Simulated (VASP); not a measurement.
Wanted: the native input for a VASP 6.6.1 run.

* Task: single point
* Functional: LDA
* Potentials or basis: VASP PAW LDA potentials, release 64 (Rb_sv, Li_sv, In_d, F)
* Cutoff: 750 eV
* k mesh: 4 × 4 × 4
* Occupations: gaussian, width 0.01 eV
* Spin: no spin polarisation
* Dipole correction: no
* Further INCAR settings: ALGO = Normal; EDIFF = 1e-06; NBANDS = 49

The structure of Rb2LiInF6 lies in POSCAR:

```
Rb2LiInF6
1.0
    0.0000000000      4.2845520000      4.2845520000
    4.2845520000      0.0000000000      4.2845520000
    4.2845520000      4.2845520000      0.0000000000
Rb Li In F
2 1 1 6
Direct
    0.2500000000      0.2500000000      0.2500000000
    0.7500000000      0.7500000000      0.7500000000
    0.5000000000      0.5000000000      0.5000000000
    0.0000000000      0.0000000000      0.0000000000
    0.2471529999      0.2471529999      0.7528470001
    0.2471529999      0.7528470001      0.7528470001
    0.7528470001      0.7528470001      0.2471529999
    0.2471529999      0.7528470001      0.2471529999
    0.7528470001      0.2471529999      0.7528470001
    0.7528470001      0.2471529999      0.2471529999
```

The input as run:

INCAR

```
  PREC = Accurate
  ENCUT = 750
  EDIFF = 1E-6
  ISMEAR = 0
  SIGMA = 0.01
  LREAL = False
  LASPH = True
  NELM = 120
  ALGO = Normal
  ISIF = 2
  LWAVE = False
  LCHARG = False
  GGA = CA
  NBANDS = 49
  GGA_COMPAT = False
```

KPOINTS

```
regular mesh
0
Gamma
  4 4 4
```

Potentials or basis: VASP PAW LDA potentials, release 64 (Rb_sv, Li_sv, In_d, F).

The run is started by

```sh
$ cat potpaw_LDA.64/Rb_sv/POTCAR potpaw_LDA.64/Li_sv/POTCAR potpaw_LDA.64/In_d/POTCAR potpaw_LDA.64/F/POTCAR > POTCAR
$ mpirun -np 1 vasp_std > vasp.out
```

It gave:

- Pressure: -6.6 GPa
- Largest force: 0.335 eV/Å
- Band gap on the k mesh: 5.00 eV

Caveat: the cell stands under tension; spin-orbit coupling is left out, which moves the levels of the heavy elements.

Wall time 2.6 min on 1 thread of Intel(R) Xeon(R) Processor (Emerald Rapids) (shared host), peak memory 0.36 GiB.
